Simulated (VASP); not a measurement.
Wanted: the native input for a VASP 6.6.1 run.

```yaml
Task: single point
Functional: PBE
Potentials_or_basis: VASP PAW PBE potentials, release 64 (Ba_sv, Zn, O)
Cutoff: 520 eV
k_mesh: 8 × 8 × 8
Occupations: gaussian, width 0.1 eV
Spin: no spin polarisation
Dipole_correction: no
Further_INCAR_settings: ALGO = Normal; EDIFF = 1e-07; NBANDS = 43
```

The structure of Ba3ZnO4 lies in POSCAR:

```
Ba3ZnO4
1.0
    5.3917663678      0.0000000000      0.0000000000
    0.0000000000      5.3917663678      0.0000000000
    0.0000000000      0.0000000000      5.3917663678
Ba Zn O
3 1 4
Direct
    0.0000000000      0.5000000000      0.5000000000
    0.5000000000      0.0000000000      0.5000000000
    0.5000000000      0.5000000000      0.0000000000
    0.0000000000      0.0000000000      0.0000000000
    0.5000000000      0.0000000000      0.0000000000
    0.5000000000      0.5000000000      0.5000000000
    0.0000000000      0.0000000000      0.5000000000
    0.0000000000      0.5000000000      0.0000000000
```

The cell was generated, and may not be a known phase.

One way to write it, as run:

INCAR

```
SYSTEM = Ba3ZnO4
ALGO = Normal
EDIFF = 1E-7
ENCUT = 520
GGA = PE
ISIF = 2
ISMEAR = 0
LASPH = .True.
LCHARG = .False.
LREAL = .False.
LWAVE = .False.
NBANDS = 43
NELM = 100
PREC = Accurate
SIGMA = 0.1
```

KPOINTS

```
k-points
0
Gamma
  8 8 8
  0 0 0
```

Potentials or basis: VASP PAW PBE potentials, release 64 (Ba_sv, Zn, O).

Launch:

```sh
$ cat potpaw_PBE.64/Ba_sv/POTCAR potpaw_PBE.64/Zn/POTCAR potpaw_PBE.64/O/POTCAR > POTCAR
$ mpirun -np 1 vasp_std > vasp.out
```

It gave:

- Pressure: 1.8 GPa
- Band gap on the k mesh: zero (bands 33 and 34 overlap by 0.04 eV)

Caveat: semilocal functionals underestimate gaps, and a narrow one can read as zero; spin-orbit coupling is left out, which moves the levels of the heavy elements.

Run time: 2.8 min on 1 thread of Intel(R) Xeon(R) 6975P-C (Granite Rapids), with other jobs on the host, peak memory 0.36 GiB.
